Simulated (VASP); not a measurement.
Al: single point with PBE+D4

Crystal: Al.

```
Al
1.0
    -1.39669    1.96406    1.38453
     1.42146   -1.97587    1.44130
     1.40660    1.99902   -1.41756
Al
1
Direct
  0.00000 0.00000 0.00000
```

```json
{
  "Program": "VASP 6.6.1",
  "Task": "single point",
  "Functional": "PBE",
  "Dispersion": "D4",
  "Potentials or basis": "VASP PAW PBE potentials, release 64 (Al)",
  "Cutoff": "520 eV",
  "k mesh": "11 × 12 × 12",
  "Occupations": "fermi-dirac, width 0.05 eV",
  "Spin": "no spin polarisation"
}
```

The pressure is 0.0 GPa, the band gap on the k mesh is zero (an odd number of electrons rules out a gap without spin polarisation) and the dispersion energy per atom is -0.358 eV.

Levels at points of the mesh, in eV from the Fermi level:
| k point | band 1 | band 2 | band 3 | band 4 |
| --- | --- | --- | --- | --- |
| (0.00, 0.00, 0.00) | -11.39 | 12.68 | 12.75 | 13.23 |
| (0.00, 0.50, 0.00) | -3.16 | -1.82 | 5.42 | 5.74 |
| (0.00, 0.00, 0.50) | -4.77 | -4.50 | 11.42 | 11.68 |
| (0.00, 0.50, 0.50) | -4.77 | -4.51 | 11.43 | 11.69 |

Wall time 23 s on 1 thread of Intel(R) Xeon(R) 6975P-C (Granite Rapids) (shared host), peak memory 0.2 GiB.
